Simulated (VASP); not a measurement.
Wanted: the native input for a VASP 6.6.1 run.

```yaml
Task: single point
Functional: r2SCAN
Potentials_or_basis: VASP PAW PBE potentials, release 64 (Ni, O)
Cutoff: 660 eV
k_mesh: 2 × 2 × 2
Occupations: fermi-dirac, width 0.1 eV
Spin: no spin polarisation
Dipole_correction: no
Further_INCAR_settings: ALGO = Normal; EDIFF = 1e-06; NBANDS = 15
```

The system is NiO.

```
Ni O
1.0
     0.00000    2.10079    2.10079
     2.10079    0.00000    2.10079
     2.10079    2.10079    0.00000
Ni O
1 1
Direct
  0.00000 0.00000 0.00000
  0.50000 0.50000 0.50000
```

One way to write it, as run:

POSCAR

```
NiO
1.0
    0.0000000000      2.1007900000      2.1007900000
    2.1007900000      0.0000000000      2.1007900000
    2.1007900000      2.1007900000      0.0000000000
Ni O
1 1
Direct
    0.0000000000      0.0000000000      0.0000000000
    0.5000000000      0.5000000000      0.5000000000
```

INCAR.step1

```
PREC = Accurate
ENCUT = 660
ISMEAR = -1
SIGMA = 0.1
LREAL = F
LASPH = T
NELM = 120
NBANDS = 15
GGA = PE
ALGO = Normal
EDIFF = 1E-5
LWAVE = T
LCHARG = F
GGA_COMPAT = F
```

INCAR.step2

```
PREC = Accurate
ENCUT = 660
EDIFF = 1E-6
ISMEAR = -1
SIGMA = 0.1
LREAL = F
LASPH = T
NELM = 120
ALGO = Normal
ISIF = 2
LWAVE = F
LCHARG = T
METAGGA = R2SCAN
LMIXTAU = T
LELF = T
LVHAR = T
NBANDS = 15
ISTART = 1
GGA_COMPAT = F
```

KPOINTS

```
Automatic mesh
0
Gamma
  2 2 2
```

Potentials or basis: VASP PAW PBE potentials, release 64 (Ni, O).

Command:

```console
$ cat potpaw_PBE.64/Ni/POTCAR potpaw_PBE.64/O/POTCAR > POTCAR
$ cp INCAR.step1 INCAR
$ mpirun -np 1 vasp_std > vasp.out
$ cp INCAR.step2 INCAR
$ mpirun -np 1 vasp_std > vasp.out
```

Results of the run:

The pressure is -20.0 GPa. The band gap on the k mesh is zero (band 8 reaches 9.08 eV, above the bottom of band 9 at 6.41 eV).

Caveat: the k points lie up to 1.30 Å⁻¹ apart; the PAW data sets were made with another functional, which shifts forces and pressure a little; the run has no spin polarisation; semilocal functionals often make such compounds metallic where correlation or magnetic order opens a gap, which also shifts bond lengths.

Wall time 16 s on 1 thread of Intel(R) Xeon(R) Platinum 8488C (Sapphire Rapids) (shared host), peak memory 0.16 GiB.
